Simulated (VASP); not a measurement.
A run of VASP 6.6.1 is set up as follows.

Contents of INCAR:

```
SYSTEM = SrPrI
  ALGO = Normal
  EDIFF = 1E-7
  EDIFFG = -0.01
  ENCUT = 500
  GGA = PE
  GGA_COMPAT = .FALSE.
  IBRION = 2
  ISIF = 3
  ISMEAR = 0
  LASPH = .TRUE.
  LCHARG = .FALSE.
  LMAXMIX = 6
  LREAL = .FALSE.
  LWAVE = .FALSE.
  NELM = 200
  NELMIN = 4
  NSW = 100
  PREC = Accurate
  SIGMA = 0.1
```

KPOINTS

```
k-points
0
G
  12 12 12
  0 0 0
```

The input POSCAR:

```
SrPrI
1.0
    5.8307008981      0.0000000000      0.0000000000
   -2.9153504490      5.0495350996      0.0000000000
    0.0000000000      0.0000000000      4.1702634972
Sr Pr I
1 1 1
Direct
    0.0000000000      0.0000000000      0.0000000000
    0.6666666667      0.3333333333      0.5000000000
    0.3333333333      0.6666666667      0.0000000000
```

Potentials or basis: VASP PAW PBE potentials, release 64 (Sr_sv, Pr_3, I), 4f in core.

Run with:

```sh
$ cat potpaw_PBE.64/Sr_sv/POTCAR potpaw_PBE.64/Pr_3/POTCAR potpaw_PBE.64/I/POTCAR > POTCAR
$ mpirun -np 1 vasp_std > vasp.out
```

Q: What does it give for the relaxed volume?

A: 40.50 Å³/atom.

Q: Predict the relaxed cell.

A: a = 5.825 Å, b = 5.825 Å, c = 4.134 Å, α = 90.00°, β = 90.00°, γ = 120.00°.

Q: Predict the band gap on the k mesh.

A: Zero (bands 14 and 15 overlap by 0.38 eV).

The path:
| step | energy change (eV) | largest force (eV/Å) | pressure (GPa) | volume (Å³) |
| --- | --- | --- | --- | --- |
| 1 | 0.0000 | 0.0000 | -0.17 | 122.78 |
| 2 | -0.0009 | 0.0000 | -0.06 | 122.03 |
| 3 | -0.0011 | 0.0000 | 0.02 | 121.50 |
| 4 | -0.0011 | 0.0000 | 0.04 | 121.38 |
| 5 | -0.0012 | 0.0000 | 0.02 | 121.49 |

Caveat: spin-orbit coupling is left out, which moves the levels of the heavy elements; the 4f electrons are frozen in the core, so they carry no moment and show no levels; the run has no spin polarisation. Spin polarisation is off, so any magnetic state and its effect on volume and gap are missing.

Timing: the PBE cell relaxation behind this (3 atoms in its input) took 20 min on one MPI rank of Intel Xeon Platinum 8488C (Sapphire Rapids). The host was shared with other jobs, which can slow a run.
